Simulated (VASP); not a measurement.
Runs of VASP 6.6.1 on Br. The structure is that of space group P6_3/mmc (No. 194), or close to it. The cells are those of the table. 

```tsv
task	cell	k mesh	cutoff (eV)	gap on the mesh (eV)	pressure (GPa)
single point	a = 3.945, b = 3.945, c = 4.275 Å, angles 90.0, 90.0, 120.0°, 2 atoms	13 × 13 × 10	520	none	0.0
relaxation of cell and atoms	relaxed from a = 3.330, b = 3.330, c = 5.438 Å, angles 90.0, 90.0, 120.0°, 2 atoms	15 × 15 × 8	600	none	0.0
single point	a = 3.971, b = 3.971, c = 4.303 Å, angles 90.0, 90.0, 120.0°, 2 atoms	13 × 13 × 10	520	none	-0.6
single point	a = 3.919, b = 3.919, c = 4.246 Å, angles 90.0, 90.0, 120.0°, 2 atoms	13 × 13 × 10	520	none	(a)
```

Alike in all rows: level PBE; potentials or basis VASP PAW PBE potentials, release 64 (Br); no spin polarisation; smearing methfessel-paxton 0.02 eV.

Problem. Fill in the values left out.

Solution. (a) 0.6.

Caveats: a cell axis changed by over 15 % at a fixed basis, so the end point is rough (at least some runs).

A k mesh can miss the band edges, and the runs leave out spin-orbit coupling on Br.

A gap of «none» marks levels without a gap at the run's occupations.

Wall time of the runs with 2 atoms in the input: PBE single point (3 runs), 26 to 28 s each; PBE cell relaxation, 8.7 min. They ran on one MPI rank of AMD EPYC 9R45 (Zen 5). Launch command: `mpirun -np 1 vasp_std > vasp.out`. Each time covers all that its run computed. The hosts were shared with other jobs, which can slow a run.
